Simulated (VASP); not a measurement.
Write the native input for VASP 6.6.1 that does the following.

```yaml
Task: single point
Functional: PBE
Potentials_or_basis: VASP PAW PBE potentials, release 64 (Lu, Li_sv)
Cutoff: 1000 eV
k_mesh: 5 × 5 × 6
Occupations: fermi-dirac, width 0.05 eV
Spin: no spin polarisation
Dipole_correction: no
Second_try: not_converged
Further_INCAR_settings: ALGO = All; EDIFF = 1e-06; NBANDS = 44
```

The structure of Li3Lu lies in POSCAR:

```
Li3Lu
1.0
    6.4161796210      0.0000000000      0.0000000000
   -3.2080898105      5.5565745470      0.0000000000
    0.0000000000      0.0000000000      5.0035800000
Lu Li
2 6
Direct
    0.6666666667      0.3333333333      0.2500000000
    0.3333333333      0.6666666667      0.7500000000
    0.3059979900      0.1529989950      0.7500000000
    0.8470010050      0.1529989950      0.7500000000
    0.8470010050      0.6940020100      0.7500000000
    0.6940020100      0.8470010050      0.2500000000
    0.1529989950      0.8470010050      0.2500000000
    0.1529989950      0.3059979900      0.2500000000
```

The input as run:

INCAR

```
SYSTEM = Li3Lu
PREC = Accurate
ENCUT = 1000
EDIFF = 1E-6
ISMEAR = -1
SIGMA = 0.05
LREAL = .FALSE.
LASPH = .TRUE.
NELM = 300
ALGO = All
ISIF = 2
LWAVE = .FALSE.
LCHARG = .TRUE.
GGA = PE
LVHAR = .TRUE.
NBANDS = 44
GGA_COMPAT = .FALSE.
ISEARCH = 1
KPAR = 4
```

KPOINTS

```
regular mesh
0
G
  5 5 6
  0 0 0
```

Potentials or basis: VASP PAW PBE potentials, release 64 (Lu, Li_sv).

The run is started by

```sh
$ cat potpaw_PBE.64/Lu/POTCAR potpaw_PBE.64/Li_sv/POTCAR > POTCAR
$ mpirun -np 4 vasp_std > vasp.out
```

Results of the run:

- Pressure: 0.1 GPa
- Largest force: 0.048 eV/Å
- Band gap on the k mesh: zero (bands 34 and 35 overlap by 0.57 eV)

Caveat: spin-orbit coupling is left out, which moves the levels of the heavy elements.

Run time: 8.8 min on 4 MPI ranks on Intel(R) Xeon(R) Platinum 8259CL CPU @ 2.50GHz (Skylake/Cascade Lake), with other jobs on the host, peak memory 1.1 GiB a rank.
